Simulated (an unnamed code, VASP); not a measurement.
## RbCl in VASP and in the unnamed code

The input INCAR:

```
SYSTEM = RbCl
ALGO     = Normal         ! electronic algorithm
EDIFF    = 1E-6           ! SCF threshold, eV
ENCUT    = 500            ! plane-wave cutoff, eV
GGA      = PS             ! functional
GGA_COMPAT= .False.      
ISIF     = 2              ! what is computed and relaxed
ISMEAR   = -1             ! smearing method
LASPH    = .True.         ! aspherical terms in the spheres
LCHARG   = .True.         ! write CHGCAR
LELF     = .True.         ! ELF
LREAL    = .False.        ! projectors in reciprocal space
LVHAR    = .True.       
LWAVE    = .False.        ! write WAVECAR
NBANDS   = 15             ! bands
NELM     = 120            ! most SCF steps
PREC     = Accurate       ! precision mode
SIGMA    = 0.02           ! smearing width, eV
```

File KPOINTS:

```
k-points
0
Gamma
  8 8 8
  0 0 0
```

Contents of POSCAR:

```
RbCl
1.0
    0.0000000000      3.2865005704      3.2865005704
    3.2865005704      0.0000000000      3.2865005704
    3.2865005704      3.2865005704      0.0000000000
Rb Cl
1 1
Direct
    0.0000000000      0.0000000000      0.0000000000
    0.5000000000      0.5000000000      0.5000000000
```

Input for the unnamed code:

```yaml
crystal:
  lattice:
    - [0.0, 3.2865005704, 3.2865005704]
    - [3.2865005704, 0.0, 3.2865005704]
    - [3.2865005704, 3.2865005704, 0.0]
  atoms:
    - { symbol: Rb, position: [0.0, 0.0, 0.0] }
    - { symbol: Cl, position: [0.5, 0.5, 0.5] }
kpoints:
  mp_grid: { grid: [8, 8, 8] }
scf:
  occupations: { method: fermi_dirac, width: 0.02 }
hamiltonian:
  xc: pbesol
  pseudopotentials: { kind: all_electron, lapw: { basis_error: 0.001 } }
output:
  forces: true
  stress: true
  eigenvalues: true
```

Change from the starting cell: volume scaled by 0.98.

Alike in both runs: task single point; functional PBEsol; k mesh 8 × 8 × 8; occupations fermi-dirac, width 0.02 eV; no spin polarisation.

|  | VASP | unnamed code |
| --- | --- | --- |
| version | VASP 6.6.1 | unnamed code |
| potentials or method | VASP PAW PBE potentials, release 64 (Rb_sv, Cl), cutoff 500 eV | all-electron LAPW, scalar-relativistic |

VASP gave:

```
gap on the k mesh at the Fermi level (eV) : 4.85
pressure (GPa)                            : -0.2
```

Estimate the unnamed code's values.

gap on the k mesh at the Fermi level (eV): 4.86; pressure (GPa): -0.2.

VASP's potentials were made for PBE, not for PBEsol. The unnamed code ran all-electron here, and VASP with PAW potentials.

How long it took:

- unnamed code: 2.6 s of wall time on 1 thread of an Intel Xeon Platinum 8581C (Emerald Rapids), started by `dft run input.yaml --threads 1 --pin off --max-ram 2048MiB --backend cpu --events-out ev --progress --plain --runs-dir out`.

Each time is that of a single run on a host shared with other jobs, which can slow it. A time includes anything else that the run computed. The unnamed code was a development build. These times show the scale of the cost.
